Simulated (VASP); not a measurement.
# Cd4Se3 (R-3m) in VASP: a series of runs

The runs below take Cd4Se3 through single point, with PBE.

Program: VASP 6.6.1. These are calculated values, not measurements. Logs are shortened: lines on timing, memory, paths and dates and some standing lists are left out, and cuts for length are marked.

## 1. The cell of the first run

The structure is trigonal, space group R-3m (No. 166). The conventional cell has a = 6.415 Å, b = 6.415 Å, c = 14.718 Å, α = 90.00°, β = 90.00°, γ = 120.00°. Cd (site symmetry 2/m) has 4 Se at 2.72 to 3.21 Å and 6 Cd at 3.07 to 3.21 Å within 3.6 Å. Within 4.0 Å of Cd (site symmetry -3m) lie 6 Cd at 3.07 Å and 6 Se at 3.73 Å. Within 3.8 Å of Se (site symmetry -3m) lie 2 Se at 2.92 Å and 6 Cd at 3.21 Å. Se (site symmetry 3m) has 6 Cd at 2.72 to 3.73 Å and 4 Se at 2.92 to 3.82 Å within 3.9 Å.

The cell was generated, and may not be a known phase.

## 2. Single point, PBE

INCAR

```
PREC = Accurate
ENCUT = 500
EDIFF = 1E-6
ISMEAR = 0
SIGMA = 0.2
LREAL = F
LASPH = T
NELM = 120
ALGO = Normal
ISIF = 2
LWAVE = F
LCHARG = F
GGA = PE
NBANDS = 42
GGA_COMPAT = F
```

KPOINTS

```
Automatic mesh
0
Gamma
  3 3 3
```

POSCAR

```
Cd4Se3
1.0
    3.2074469424      1.8518203570      4.9059640580
   -3.2074469424      1.8518203570      4.9059640580
    0.0000000000     -3.7036407098      4.9059640596
Cd Se
4 3
Direct
    0.0000000000      0.0000000000      0.5000000000
    0.5000000000      0.0000000000      0.0000000000
    0.0000000000      0.5000000000      0.0000000000
    0.0000000000      0.0000000000      0.0000000000
    0.5000000000      0.5000000000      0.5000000000
    0.3017353123      0.3017353123      0.3017353123
    0.6982646877      0.6982646877      0.6982646877
```

Potentials or basis: VASP PAW PBE potentials, release 64 (Cd, Se).

Started as:

```bash
$ cat potpaw_PBE.64/Cd/POTCAR potpaw_PBE.64/Se/POTCAR > POTCAR
$ mpirun -np 1 vasp_std > vasp.out
```

OUTCAR:

```text
PREC = Accurate
   ENCUT = 500
   EDIFF = 1E-6
   ISMEAR = 0
   LREAL = F
   LASPH = T
   NELM = 120
   ISIF = 2
   GGA = PE

 ion  position               nearest neighbor table
   1  0.000  0.000  0.500-   7 2.72   6 2.72   4 3.07   4 3.07   3 3.21   2 3.21   3 3.21   2 3.21
                             5 3.21   5 3.21
   2  0.500  0.000  0.000-   7 2.72   6 2.72   4 3.07   4 3.07   5 3.21   5 3.21   1 3.21   1 3.21
                             3 3.21   3 3.21
   3  0.000  0.500  0.000-   7 2.72   6 2.72   4 3.07   4 3.07   5 3.21   1 3.21   1 3.21   5 3.21
                             2 3.21   2 3.21
   4  0.000  0.000  0.000-   2 3.07   3 3.07   3 3.07   2 3.07   1 3.07   1 3.07
   5  0.500  0.500  0.500-   2 3.21   3 3.21   2 3.21   3 3.21   1 3.21   1 3.21
   6  0.302  0.302  0.302-   1 2.72   2 2.72   3 2.72
   7  0.698  0.698  0.698-   1 2.72   2 2.72   3 2.72

  LATTYP: Found a trigonal (rhomboedric) cell.
 ALAT       =     6.1469860795
 COS(alpha) =     0.4554666310

  Lattice vectors:

 A1 = (   3.2074469424,   1.8518203570,   4.9059640580)
 A2 = (  -3.2074469424,   1.8518203570,   4.9059640580)
 A3 = (   0.0000000000,  -3.7036407098,   4.9059640596)

Analysis of symmetry for initial positions (statically):
=====================================================================
 Subroutine PRICEL returns:
 Original cell was already a primitive cell.

 Routine SETGRP: Setting up the symmetry group for a
 trigonal (rhombohedral) supercell.

 Subroutine GETGRP returns: Found 12 space group operations
 (whereof 12 operations were pure point group operations)
 out of a pool of 12 trial point group operations.

The static configuration has the point symmetry D_3d.

Analysis of symmetry for dynamics (positions and initial velocities):
=====================================================================
 Subroutine PRICEL returns:
 Original cell was already a primitive cell.

 Routine SETGRP: Setting up the symmetry group for a
 trigonal (rhombohedral) supercell.

 Subroutine GETGRP returns: Found 12 space group operations
 (whereof 12 operations were pure point group operations)
 out of a pool of 12 trial point group operations.

The dynamic configuration has the point symmetry D_3d.

 Subroutine INISYM returns: Found 12 space group operations
 (whereof 12 operations are pure point group operations),
 and found     1 'primitive' translations

[... 90 lines left out ...]
   NFREE  =      0    steps in history (QN), initial steepest desc. (CG)
   ISIF   =      2    stress and relaxation
   ISYM   =      2    0-nonsym 1-usesym 2-fastsym
   POTIM  = 0.5000    time-step for ionic-motion
   TEBEG  =    0.0;   TEEND  =   0.0 temperature during run
   PSTRESS=    0.0 pullay stress
   NELECT =      66.0000    total number of electrons
   NUPDOWN=      -1.0000    fix difference up-down
   EMIN   =  10.00;   EMAX   =-10.00  energy-range for DOS
   EFERMI =   0.00;   METHOD = LEGACY
   ISMEAR =     0;   SIGMA  =   0.20  broadening in eV -4-tet -1-fermi 0-gaus
   EFERMI_NEDOS =   21; number of points for ismear=-14 and -15
   IALGO  =     38    algorithm
   IMIX   =      4    mixing-type and parameters
     AMIX     =   0.40;   BMIX     =  1.00
     AMIX_MAG =   1.60;   BMIX_MAG =  1.00
  volume/ion in A,a.u.               =      24.98       168.55
  Fermi-wavevector in a.u.,A,eV,Ry     =   1.183164  2.235855 19.046473  1.399876
  Thomas-Fermi vector in A             =   2.319404
   LORBIT       =      0    0 simple, 1 ext, 2 COOP (PROOUT), +10 PAW based schemes
   GGA     = PE    functional components
   LHFCALC =     F    Hartree Fock is set to
   AEXX    =    0.0000 exact exchange contribution
   IVDW    =     0    specifies the selected vdW correction
   LEPSILON=     F    determine dielectric tensor
   LRPA    =     F    only Hartree local field effects (RPA)
 non-spin polarized calculation
 Gauss-broadening in eV      SIGMA  =   0.20
  energy-cutoff  :      500.00
  volume of cell :      174.84
 maximum number of plane-waves:      4464
 NGX is ok and might be reduce to    48

 number of electron      65.9999989 magnetization

 Free energy of the ion-electron system (eV)
  ---------------------------------------------------
  ext. energy  EPLUGINS =         0.00000000
  ---------------------------------------------------
  free energy    TOTEN  =       -14.42858693 eV

  energy without entropy =      -14.42599968  energy(sigma->0) =      -14.42729330

 E-fermi :   2.5531     XC(G=0):  -9.8277

 val. band max:        2.2087637205   @ k =   0.3333   0.0000  -0.0000
 cond. band min:       2.8974940354   @ k =   0.3333   0.0000  -0.0000
 fundamental gap:      0.6887303148
 Fermi energy:         2.5531213995

 k-point     1 :       0.0000    0.0000    0.0000
  band No.  band energies     occupation
      1     -11.2051      2.00000
      2     -10.0854      2.00000
      3      -9.6474      2.00000
      4      -7.0872      2.00000
      5      -6.7161      2.00000
      6      -6.7161      2.00000
[... 259 lines left out ...]
     41       7.7690      0.00000
     42       8.3026      0.00000

------------------------ aborting loop because EDIFF is reached ----------------------------------------

  FORCE on cell =-STRESS in cart. coord.  units (eV):
  Direction    XX          YY          ZZ          XY          YZ          ZX
  --------------------------------------------------------------------------------------
  -------------------------------------------------------------------------------------
  Total        0.5658378      0.5658378     -0.1243313      0.0000000     -0.0000000      0.0000000
  in kB        5.1852372      5.1852372     -1.1393497      0.0000000     -0.0000000      0.0000000
  external PRESSURE =       3.0770416 kB  Pullay stress =       0.0000000 kB

 VOLUME and BASIS-vectors are now :
 -----------------------------------------------------------------------------
  energy-cutoff  :      500.00
  volume of cell :      174.84
      direct lattice vectors                 reciprocal lattice vectors
     3.207446942  1.851820357  4.905964058     0.155887224  0.090001531  0.067944512
    -3.207446942  1.851820357  4.905964058    -0.155887224  0.090001531  0.067944512
     0.000000000 -3.703640710  4.905964060     0.000000000 -0.180003061  0.067944512

 POSITION                                       TOTAL-FORCE (eV/Angst)
 -----------------------------------------------------------------------------------
      0.00000     -1.85182      2.45298         0.000000     -0.000000     -0.000000
      1.60372      0.92591      2.45298        -0.000000     -0.000000     -0.000000
     -1.60372      0.92591      2.45298         0.000000      0.000000     -0.000000
      0.00000      0.00000      0.00000         0.000000     -0.000000      0.000000
      0.00000      0.00000      7.35895         0.000000      0.000000      0.000000
      0.00000      0.00000      4.44091         0.000000      0.000000      0.041641
      0.00000      0.00000     10.27698         0.000000     -0.000000     -0.041641
 -----------------------------------------------------------------------------------
    total drift:                                0.000000     -0.000000     -0.000000

  FREE ENERGIE OF THE ION-ELECTRON SYSTEM (eV)
  ---------------------------------------------------
  free  energy   TOTEN  =       -14.4285869264 eV

  energy  without entropy=      -14.4259996761  energy(sigma->0) =      -14.42729330
```

Run time: 59 s. Hardware: 1 thread of Intel Xeon 8481C, shared host; peak memory 0.32 GiB.

Results:

- Free energy: -14.4286 eV
- Pressure: 0.3 GPa
- Largest force: 0.042 eV/Å
- Band gap on the k mesh: 0.69 eV

Forces on the atoms (eV/Å):
```
Cd   0.000  0.000  0.000
Cd   0.000  0.000  0.000
Cd   0.000  0.000  0.000
Cd   0.000  0.000  0.000
Se   0.000  0.000  0.000
Se   0.000  0.000  0.042
Se   0.000  0.000 -0.042
```

A k mesh can miss the band edges.

## 3. Single point, PBE

This run uses another cell than the first one, of 30.95 Å³/atom.

INCAR

```
PREC     = Accurate       # precision mode
ENCUT    = 500            # plane-wave cutoff, eV
EDIFF    = 1E-6           # SCF threshold, eV
ISMEAR   = 0              # smearing method
SIGMA    = 0.2            # smearing width, eV
LREAL    = False          # projectors in reciprocal space
LASPH    = True           # aspherical terms in the spheres
NELM     = 120            # most SCF steps
ALGO     = Normal         # electronic algorithm
ISIF     = 2              # what is computed and relaxed
LWAVE    = False          # write WAVECAR
LCHARG   = False          # write CHGCAR
GGA      = PE             # functional
NBANDS   = 42             # bands
GGA_COMPAT= False
```

KPOINTS

```
regular mesh
0
Gamma
  3 3 3
```

POSCAR

```
Cd4Se3
1.0
    3.9281479511      2.2679172784      4.0530395151
   -3.9281479511      2.2679172784      4.0530395151
    0.0000000000     -4.5358345526      4.0530395175
Cd Se
4 3
Direct
    0.7226731133      0.7226731133      0.7226731133
    0.2773268867      0.2773268867      0.2773268867
    0.0000000000      0.0000000000      0.0000000000
    0.5000000000      0.5000000000      0.5000000000
    0.0000000000      0.0000000000      0.5000000000
    0.5000000000      0.0000000000      0.0000000000
    0.0000000000      0.5000000000      0.0000000000
```

Potentials or basis: VASP PAW PBE potentials, release 64 (Cd, Se).

Started as:

```bash
$ cat potpaw_PBE.64/Cd/POTCAR potpaw_PBE.64/Se/POTCAR > POTCAR
$ mpirun -np 1 vasp_std > vasp.out
```

Wall time 2 min (1 thread of Intel Xeon (Emerald Rapids), shared host); peak memory 0.32 GiB.

The run converged. Its results:

```
Free energy            : -13.7086 eV
Pressure               : 0.2 GPa
Largest force          : 0.059 eV/Å
Band gap on the k mesh : zero (bands 33 and 34 overlap by 0.12 eV)
```

Forces on the atoms (eV/Å):
```
Cd   0.000  0.000  0.059
Cd   0.000  0.000 -0.059
Cd   0.000  0.000  0.000
Cd   0.000  0.000  0.000
Se   0.000  0.000  0.000
Se   0.000  0.000  0.000
Se   0.000  0.000  0.000
```

Stress tensor (GPa, compression positive):
```
0.26 0.00 0.00
0.00 0.26 0.00
0.00 0.00 0.07
```

Levels at points of the mesh, in eV from the Fermi level:
```tsv
k point	band 30	band 31	band 32	band 33	band 34	band 35	band 36	band 37
(0.00, 0.00, 0.00)	-1.70	-0.70	-0.38	-0.38	-0.15	1.16	1.65	3.39
```

Caveat: semilocal functionals underestimate gaps, and a narrow one can read as zero.

The gap in the log of VASP goes by the Fermi energy; the results here count the filled bands.